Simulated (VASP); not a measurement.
SnO:

```
CELL_PARAMETERS angstrom
2.50000 -2.86000 0.00000
2.50000 2.86000 0.00000
0.00000 0.00000 11.12000
ATOMIC_POSITIONS crystal
Sn 0.00000 0.00000 0.00000
Sn 0.00000 0.00000 0.50000
Sn 0.55900 0.44100 0.25400
Sn 0.44100 0.55900 0.75400
O 0.93000 0.43000 0.38000
O 0.07000 0.57000 0.88000
O 0.57000 0.07000 0.38000
O 0.43000 0.93000 0.88000
```

Base run:

| Property | Result |
| --- | --- |
| Program | VASP 6.6.1 |
| Functional | PBE |
| Potentials or basis | VASP PAW PBE potentials, release 64 (Sn_d, O) |
| Cutoff | 520 eV |
| k mesh | 6 × 6 × 2 |
| Occupations | gaussian, width 0.1 eV |
| Spin | no spin polarisation |

Its results: band gap on the k mesh zero (bands 40 and 41 overlap by 0.35 eV); pressure 10.2 GPa; largest force 8.874 eV/Å.

Q: The run is repeated on the same cell with these changes: k mesh from 6 × 6 × 2 to 2 × 2 × 1; further incar settings from ALGO = Normal; EDIFF = 1e-06; NBANDS = 50 to ALGO = Normal; EDIFF = 1e-07; NBANDS = 50. What comes out?

A: Band gap on the k mesh 0.03 eV (least direct gap 0.43 eV); pressure 9.4 GPa; largest force 8.312 eV/Å.

Caveats: some runs use coarse meshes; semilocal functionals underestimate gaps, and a narrow one can read as zero; spin-orbit coupling is left out, which moves the levels of the heavy elements; forces of over 1 eV/Å act on the atoms, so gaps and moduli don't describe the material at rest; the stress differs along the axes, from -0 to 31 GPa (at least some runs); the smearing spreads over this small gap (at least some runs).

A k mesh can miss the band edges.

Cost: of two timed runs behind this (PBE single point; inputs of 8 atoms), the shorter took 18 s of wall time and the longer 1.8 min, on one MPI rank of Intel Xeon 6975P-C (Granite Rapids). Launch command: `mpirun -np 1 vasp_std > vasp.out`. The hosts were shared with other jobs, which can slow a run.
